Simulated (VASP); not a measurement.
# Ir2Rh (P-3m1) in VASP: a series of runs

Ir2Rh is run at these levels: PBE; tasks: single point, relaxation of shape and atoms at fixed volume.

All numbers are computed with VASP 6.6.1; they aren't measurements. Logs are shortened: lines on timing, memory, paths and dates and some standing lists are left out, and cuts for length are marked.

**1. The cell of the first run**

Symmetry: P-3m1, No. 164, trigonal system. Conventional cell: a = 2.779 Å, b = 2.779 Å, c = 6.816 Å, α = 90.00°, β = 90.00°, γ = 120.00°. Ir (site symmetry 3m) has 9 Ir at 2.76 to 2.78 Å and 3 Rh at 2.79 Å within 3.6 Å. Rh (site symmetry -3m) has 6 Rh at 2.78 Å and 6 Ir at 2.79 Å within 3.7 Å.

**2. Single point, PBE (15.20 Å³/atom)**

Contents of INCAR:

```
SYSTEM = Ir2Rh
  PREC = Accurate
  ENCUT = 520
  EDIFF = 1E-6
  ISMEAR = 0
  SIGMA = 0.1
  LREAL = .False.
  LASPH = .True.
  NELM = 60
  ALGO = Fast
  ISIF = 2
  LWAVE = .False.
  LCHARG = .True.
  GGA = PE
  LELF = .True.
  LVHAR = .True.
  NBANDS = 24
```

Contents of KPOINTS:

```
regular mesh
0
Gamma
  18 18 8
  0 0 0
```

Contents of POSCAR:

```
Ir2Rh
1.0
    2.7794328023      0.0000000000      0.0000000000
   -1.3897164011      2.4070594149      0.0000000000
    0.0000000000      0.0000000000      6.8157508513
Ir Rh
2 1
Direct
    0.3333333333      0.6666666667      0.6651312027
    0.6666666667      0.3333333333      0.3348687973
    0.0000000000      0.0000000000      0.0000000000
```

Potentials or basis: VASP PAW PBE potentials, release 64 (Ir, Rh_pv).

Command:

```
cat potpaw_PBE.64/Ir/POTCAR potpaw_PBE.64/Rh_pv/POTCAR > POTCAR
mpirun -np 1 vasp_std > vasp.out
```

OUTCAR:

```text
SYSTEM = Ir2Rh
   PREC = Accurate
   ENCUT = 520
   EDIFF = 1E-6
   ISMEAR = 0
   LREAL = .False.
   LASPH = .True.
   NELM = 60
   ISIF = 2
   GGA = PE

 ion  position               nearest neighbor table
   1  0.333  0.667  0.665-   2 2.76   2 2.76   2 2.76   3 2.79   3 2.79   3 2.79
   2  0.667  0.333  0.335-   1 2.76   1 2.76   1 2.76   3 2.79   3 2.79   3 2.79
   3  0.000  0.000  0.000-   1 2.79   2 2.79   1 2.79   2 2.79   2 2.79   1 2.79

  LATTYP: Found a hexagonal cell.
 ALAT       =     2.7794328023
 C/A-ratio  =     2.4522092585

  Lattice vectors:

 A1 = (   2.7794328023,   0.0000000000,   0.0000000000)
 A2 = (  -1.3897164011,   2.4070594149,   0.0000000000)
 A3 = (   0.0000000000,   0.0000000000,   6.8157508513)

Analysis of symmetry for initial positions (statically):
=====================================================================
 Subroutine PRICEL returns:
 Original cell was already a primitive cell.

 Routine SETGRP: Setting up the symmetry group for a
 hexagonal supercell.

 Subroutine GETGRP returns: Found 12 space group operations
 (whereof 12 operations were pure point group operations)
 out of a pool of 24 trial point group operations.

The static configuration has the point symmetry D_3d.

Analysis of symmetry for dynamics (positions and initial velocities):
=====================================================================
 Subroutine PRICEL returns:
 Original cell was already a primitive cell.

 Routine SETGRP: Setting up the symmetry group for a
 hexagonal supercell.

 Subroutine GETGRP returns: Found 12 space group operations
 (whereof 12 operations were pure point group operations)
 out of a pool of 24 trial point group operations.

The dynamic configuration has the point symmetry D_3d.

 Subroutine INISYM returns: Found 12 space group operations
 (whereof 12 operations are pure point group operations),
 and found     1 'primitive' translations

----------------------------------------------------------------------------------------

                                     Primitive cell

  volume of cell :      45.5991

  direct lattice vectors                    reciprocal lattice vectors
     2.779432802  0.000000000  0.000000000     0.359785637  0.207722334  0.000000000
    -1.389716401  2.407059415  0.000000000     0.000000000  0.415444668  0.000000000
     0.000000000  0.000000000  6.815750851     0.000000000  0.000000000  0.146718978

  length of vectors
     2.779432802  2.779432802  6.815750851     0.415444668  0.415444668  0.146718978

  position of ions in fractional coordinates (direct lattice)
     0.333333333  0.666666667  0.665131203
[... 83 lines left out ...]
   NSW    =      0    number of steps for IOM
   IBRION =     -1    ionic relax: 0-MD 1-quasi-New 2-CG
   NFREE  =      0    steps in history (QN), initial steepest desc. (CG)
   ISIF   =      2    stress and relaxation
   ISYM   =      2    0-nonsym 1-usesym 2-fastsym
   POTIM  = 0.5000    time-step for ionic-motion
   TEBEG  =    0.0;   TEEND  =   0.0 temperature during run
   PSTRESS=    0.0 pullay stress
   NELECT =      33.0000    total number of electrons
   NUPDOWN=      -1.0000    fix difference up-down
   EMIN   =  10.00;   EMAX   =-10.00  energy-range for DOS
   EFERMI =   0.00;   METHOD = LEGACY
   ISMEAR =     0;   SIGMA  =   0.10  broadening in eV -4-tet -1-fermi 0-gaus
   EFERMI_NEDOS =   21; number of points for ismear=-14 and -15
   IALGO  =     68    algorithm
   IMIX   =      4    mixing-type and parameters
     AMIX     =   0.40;   BMIX     =  1.00
     AMIX_MAG =   1.60;   BMIX_MAG =  1.00
  volume/ion in A,a.u.               =      15.20       102.57
  Fermi-wavevector in a.u.,A,eV,Ry     =   1.469808  2.777534 29.393146  2.160335
  Thomas-Fermi vector in A             =   2.585141
   LORBIT       =      0    0 simple, 1 ext, 2 COOP (PROOUT), +10 PAW based schemes
   GGA     = PE    functional components
   LHFCALC =     F    Hartree Fock is set to
   AEXX    =    0.0000 exact exchange contribution
   IVDW    =     0    specifies the selected vdW correction
   LEPSILON=     F    determine dielectric tensor
   LRPA    =     F    only Hartree local field effects (RPA)
 non-spin polarized calculation
 RMM-DIIS sequential band-by-band and
 Gauss-broadening in eV      SIGMA  =   0.10
  energy-cutoff  :      520.00
  volume of cell :       45.60
 maximum number of plane-waves:      1241
 NGX is ok and might be reduce to    24

 number of electron      33.0000004 magnetization

 Free energy of the ion-electron system (eV)
  ---------------------------------------------------
  ext. energy  EPLUGINS =         0.00000000
  ---------------------------------------------------
  free energy    TOTEN  =       -24.88643868 eV

  energy without entropy =      -24.86874185  energy(sigma->0) =      -24.87759027

 E-fermi :   9.4934     XC(G=0): -13.5111

 val. band max:        9.4857358926   @ k =  -0.0556   0.4444   0.2500
 cond. band min:       9.4939731587   @ k =   0.2778   0.0556   0.1250
 fundamental gap:      0.0082372661
 Fermi energy:         9.4934143510

 k-point     1 :       0.0000    0.0000    0.0000
  band No.  band energies     occupation
      1     -37.1356      2.00000
      2     -36.8698      2.00000
      3     -36.8698      2.00000
      4      -0.1348      2.00000
      5       2.0979      2.00000
      6       3.6087      2.00000
[... 637 lines left out ...]
     23      18.3277      0.00000
     24      19.6266      0.00000

 [... further k-points ...]

------------------------ aborting loop because EDIFF is reached ----------------------------------------

  FORCE on cell =-STRESS in cart. coord.  units (eV):
  Direction    XX          YY          ZZ          XY          YZ          ZX
  --------------------------------------------------------------------------------------
  -------------------------------------------------------------------------------------
  Total       -4.4358083     -4.4358083     -4.4426475     -0.0000000      0.0000000      0.0000000
  in kB     -155.8571233   -155.8571233   -156.0974275     -0.0000000      0.0000000      0.0000000
  external PRESSURE =    -155.9372247 kB  Pullay stress =       0.0000000 kB

 VOLUME and BASIS-vectors are now :
 -----------------------------------------------------------------------------
  energy-cutoff  :      520.00
  volume of cell :       45.60
      direct lattice vectors                 reciprocal lattice vectors
     2.779432802  0.000000000  0.000000000     0.359785637  0.207722334  0.000000000
    -1.389716401  2.407059415  0.000000000     0.000000000  0.415444668  0.000000000
     0.000000000  0.000000000  6.815750851     0.000000000  0.000000000  0.146718978

 POSITION                                       TOTAL-FORCE (eV/Angst)
 -----------------------------------------------------------------------------------
     -0.00000      1.60471      4.53337         0.000000     -0.000000      0.027792
      1.38972      0.80235      2.28238         0.000000      0.000000     -0.027792
      0.00000      0.00000      0.00000        -0.000000      0.000000      0.000000
 -----------------------------------------------------------------------------------
    total drift:                               -0.000000     -0.000000      0.000000

  FREE ENERGIE OF THE ION-ELECTRON SYSTEM (eV)
  ---------------------------------------------------
  free  energy   TOTEN  =       -24.8864386822 eV

  energy  without entropy=      -24.8687418484  energy(sigma->0) =      -24.87759027
```

OSZICAR:

```text
N       E                     dE             d eps       ncg     rms          rms(c)
DAV:   1     0.325537129312E+03    0.32554E+03   -0.16796E+04 13448   0.140E+03
DAV:   2    -0.151739296118E+02   -0.34071E+03   -0.31972E+03 12920   0.430E+02
DAV:   3    -0.266499146809E+02   -0.11476E+02   -0.10890E+02 16320   0.878E+01
DAV:   4    -0.268374547171E+02   -0.18754E+00   -0.18739E+00 15048   0.110E+01
DAV:   5    -0.268428146605E+02   -0.53599E-02   -0.53596E-02 16816   0.177E+00    0.191E+01
RMM:   6    -0.272369896827E+02   -0.39418E+00   -0.40138E+00 13720   0.166E+01    0.185E+01
RMM:   7    -0.256191414038E+02    0.16178E+01   -0.21061E+00 13606   0.123E+01    0.869E+00
RMM:   8    -0.248970185707E+02    0.72212E+00   -0.70641E-01 13082   0.772E+00    0.122E+00
RMM:   9    -0.248893702431E+02    0.76483E-02   -0.87101E-02 13916   0.218E+00    0.627E-01
RMM:  10    -0.248867315862E+02    0.26387E-02   -0.12643E-02 14133   0.666E-01    0.262E-01
RMM:  11    -0.248863929765E+02    0.33861E-03   -0.28522E-03 14208   0.555E-01    0.736E-02
RMM:  12    -0.248864242627E+02   -0.31286E-04   -0.71553E-04 14440   0.157E-01    0.386E-02
RMM:  13    -0.248864363562E+02   -0.12094E-04   -0.14097E-04 14073   0.121E-01    0.156E-02
RMM:  14    -0.248864382902E+02   -0.19339E-05   -0.68364E-05 17605   0.531E-02    0.563E-03
RMM:  15    -0.248864386822E+02   -0.39209E-06   -0.44436E-06 10854   0.146E-02
   1 F= -.24886439E+02 E0= -.24877590E+02  d E =-.176968E-01
```

Wall time 5.3 min (1 thread of AMD EPYC 9R14 (Zen 4), shared host); peak memory 0.36 GiB.

What came out:

- Free energy: -24.8864 eV
- Pressure: -15.6 GPa
- Largest force: 0.028 eV/Å
- Band gap on the k mesh: zero (an odd number of electrons rules out a gap without spin polarisation)

Forces in eV/Å, atoms in the order of the input:
```
Ir   0.000  0.000  0.028
Ir   0.000  0.000 -0.028
Rh   0.000  0.000  0.000
```

Levels at points of the mesh, in eV from the Fermi level:
```tsv
k point	band 13	band 14	band 15	band 16	band 17	band 18	band 19	band 20
(0.00, 0.00, 0.00)	-2.70	-2.69	-2.60	-0.99	-0.99	-0.34	-0.34	-0.03
(0.50, 0.00, 0.00)	-2.30	0.42	0.72	0.92	1.08	1.23	2.19	2.73
(0.00, 0.00, 0.50)	-2.58	-2.58	-1.11	-1.11	-1.09	-1.09	-0.07	0.69
(0.50, 0.00, 0.50)	-0.67	-0.39	-0.07	0.44	0.65	0.95	1.10	3.43
```

Caveat: the cell stands under tension; spin-orbit coupling is left out, which moves the levels of the heavy elements.

**3. Single point, PBE (15.77 Å³/atom)**

This run uses another cell than the first one, of 15.77 Å³/atom.

Contents of INCAR:

```
  ALGO = Fast
  EDIFF = 1E-7
  ENCUT = 520
  GGA = PE
  ISIF = 2
  ISMEAR = 0
  LASPH = True
  LCHARG = True
  LELF = True
  LREAL = False
  LVHAR = True
  LWAVE = False
  NBANDS = 24
  NELM = 80
  PREC = Accurate
  SIGMA = 0.1
```

Contents of KPOINTS:

```
k-points
0
Gamma
  18 18 8
```

Contents of POSCAR:

```
Ir2Rh
1.0
    2.8132366674      0.0000000000      0.0000000000
   -1.4066183337      2.4363344208      0.0000000000
    0.0000000000      0.0000000000      6.9039930432
Ir Rh
2 1
Direct
    0.3333333333      0.6666666667      0.6642058401
    0.6666666667      0.3333333333      0.3357941599
    0.0000000000      0.0000000000      0.0000000000
```

Potentials or basis: VASP PAW PBE potentials, release 64 (Ir, Rh_pv).

Command:

```
cat potpaw_PBE.64/Ir/POTCAR potpaw_PBE.64/Rh_pv/POTCAR > POTCAR
mpirun -np 1 vasp_std > vasp.out
```

OUTCAR:

```text
EDIFF = 1E-7
   ENCUT = 520
   GGA = PE
   ISIF = 2
   ISMEAR = 0
   LASPH = True
   LREAL = False
   NELM = 80
   PREC = Accurate

 ion  position               nearest neighbor table
   1  0.333  0.667  0.664-   2 2.79   2 2.79   2 2.79   3 2.83   3 2.83   3 2.83
   2  0.667  0.333  0.336-   1 2.79   1 2.79   1 2.79   3 2.83   3 2.83   3 2.83
   3  0.000  0.000  0.000-   1 2.83   2 2.83   1 2.83   2 2.83   2 2.83   1 2.83
[... 847 lines left out ...]

  FORCE on cell =-STRESS in cart. coord.  units (eV):
  Direction    XX          YY          ZZ          XY          YZ          ZX
  --------------------------------------------------------------------------------------
  -------------------------------------------------------------------------------------
  Total       -6.8766665     -6.8766665     -6.8896760     -0.0000000      0.0000000      0.0000000
  in kB     -232.8332643   -232.8332643   -233.2737474     -0.0000000      0.0000000      0.0000000
  external PRESSURE =    -232.9800920 kB  Pullay stress =       0.0000000 kB

 VOLUME and BASIS-vectors are now :
 -----------------------------------------------------------------------------
  energy-cutoff  :      520.00
  volume of cell :       47.32
      direct lattice vectors                 reciprocal lattice vectors
     2.813236667  0.000000000  0.000000000     0.355462451  0.205226342  0.000000000
    -1.406618334  2.436334421  0.000000000     0.000000000  0.410452683  0.000000000
     0.000000000  0.000000000  6.903993043     0.000000000  0.000000000  0.144843715

 POSITION                                       TOTAL-FORCE (eV/Angst)
 -----------------------------------------------------------------------------------
     -0.00000      1.62422      4.58567         0.000000     -0.000000      0.023571
      1.40662      0.81211      2.31832        -0.000000      0.000000     -0.023571
      0.00000      0.00000      0.00000        -0.000000      0.000000      0.000000
 -----------------------------------------------------------------------------------
    total drift:                                0.000000      0.000000     -0.000000

  FREE ENERGIE OF THE ION-ELECTRON SYSTEM (eV)
  ---------------------------------------------------
  free  energy   TOTEN  =       -24.6760903288 eV

  energy  without entropy=      -24.6572248906  energy(sigma->0) =      -24.66665761
```

It took 5.5 min on 1 thread of AMD EPYC 9R14 (Zen 4), shared host; peak memory 0.37 GiB.

Results:

```
Free energy            : -24.6761 eV
Pressure               : -23.3 GPa
Largest force          : 0.024 eV/Å
Band gap on the k mesh : zero (an odd number of electrons rules out a gap without spin polarisation)
```

Forces on the atoms (eV/Å):
```
Ir   0.000  0.000  0.024
Ir   0.000  0.000 -0.024
Rh   0.000  0.000  0.000
```

Caveat: the cell stands under tension; spin-orbit coupling is left out, which moves the levels of the heavy elements.

**4. Relaxation of shape and atoms at fixed volume, PBE (12.62 Å³/atom)**

This run uses another cell than the first one, of 12.62 Å³/atom.

Contents of INCAR:

```
SYSTEM = Ir2Rh
PREC = Accurate
ENCUT = 600
EDIFF = 1E-6
ISMEAR = 0
SIGMA = 0.1
LREAL = .False.
LASPH = .True.
NELM = 60
ALGO = Fast
ISIF = 4
LWAVE = .False.
LCHARG = .False.
GGA = PE
IBRION = 2
NSW = 50
EDIFFG = -0.01
```

Contents of KPOINTS:

```
regular mesh
0
Gamma
  18 18 8
  0 0 0
```

Contents of POSCAR:

```
Ir2Rh
1.0
    2.6137646423      0.0000000000      0.0000000000
   -1.3068823211      2.2635865798      0.0000000000
    0.0000000000      0.0000000000      6.3983782900
Ir Rh
2 1
Direct
    0.3333333333      0.6666666667      0.6672378762
    0.6666666667      0.3333333333      0.3327621238
    0.0000000000      0.0000000000      0.0000000000
```

Command:

```
cat potpaw_PBE.64/Ir/POTCAR potpaw_PBE.64/Rh_pv/POTCAR > POTCAR
mpirun -np 1 vasp_std > vasp.out
```

It took 9.4 min on 1 thread of AMD EPYC 9R14 (Zen 4), shared host; peak memory 0.35 GiB.

Results (log left out):

```yaml
Free_energy: -24.2002 eV
Energy_gained_by_relaxing: 0.1 meV/atom
Ionic_steps: 3
Pressure_after_relaxing: 57.1 GPa
Largest_force_after_relaxing: 0.004 eV/Å
```

Forces in eV/Å, atoms in the order of the input:
```
Ir   0.000  0.000  0.004
Ir   0.000  0.000 -0.004
Rh   0.000  0.000  0.000
```

The path:
| step | energy change (eV) | largest force (eV/Å) | pressure (GPa) | volume (Å³) |
| --- | --- | --- | --- | --- |
| 1 | 0.0000 | 0.1275 | 57.17 | 37.86 |
| 2 | 0.0000 | 0.1230 | 57.09 | 37.86 |
| 3 | -0.0004 | 0.0038 | 57.14 | 37.86 |

Final structure:
```cif
data_structure
_symmetry_space_group_name_H-M 'P 1'
_symmetry_Int_Tables_number 1
_cell_length_a 2.6139
_cell_length_b 2.6139
_cell_length_c 6.3977
_cell_angle_alpha 90.000
_cell_angle_beta 90.000
_cell_angle_gamma 120.000
_cell_volume 37.86
loop_
_atom_site_label
_atom_site_type_symbol
_atom_site_fract_x
_atom_site_fract_y
_atom_site_fract_z
_atom_site_occupancy
Ir1 Ir 0.33333 0.66667 0.66773 1
Ir2 Ir 0.66667 0.33333 0.33227 1
Rh1 Rh 0.00000 0.00000 0.00000 1
```

Levels at points of the mesh, in eV from the Fermi level:
```tsv
k point	band 13	band 14	band 15	band 16	band 17	band 18	band 19	band 20
(0.00, 0.00, 0.00)	-3.71	-3.40	-3.38	-1.32	-1.32	-0.41	-0.41	-0.07
(0.50, 0.00, 0.00)	-3.24	0.54	1.05	1.35	1.53	1.74	2.28	3.32
(0.00, 0.00, 0.50)	-3.55	-3.55	-1.55	-1.55	-1.41	-1.41	-0.43	0.99
(0.50, 0.00, 0.50)	-0.88	-0.59	-0.46	0.57	0.93	1.38	1.58	4.16
```

Caveat: the highest band is partly filled, so the run has too few bands; spin-orbit coupling is left out, which moves the levels of the heavy elements.

**5. Overview**

```tsv
task	cell	cutoff (eV)	gap on the mesh (eV)	pressure (GPa)	largest force (eV/Å)
single point	a = 2.779, b = 2.779, c = 6.816 Å, angles 90.0, 90.0, 120.0°, 3 atoms, atomic positions A	520	none	-15.6	0.03
single point	a = 2.813, b = 2.813, c = 6.904 Å, angles 90.0, 90.0, 120.0°, 3 atoms, atomic positions B	520	none	-23.3	0.02
relaxation of shape and atoms at fixed volume	relaxed from a = 2.614, b = 2.614, c = 6.398 Å, angles 90.0, 90.0, 120.0°, 3 atoms, atomic positions C	600	-	57.1	-
```

Alike in all rows: level PBE; potentials or basis VASP PAW PBE potentials, release 64 (Ir, Rh_pv); no spin polarisation; k mesh 18 × 18 × 8; smearing gaussian 0.1 eV.

Caveats: spin-orbit coupling is left out, which moves the levels of the heavy elements; the cell stands under tension (at least some runs); the highest band is partly filled, so the run has too few bands (at least some runs).

Absolute energies hang on the potentials; compare differences alone.
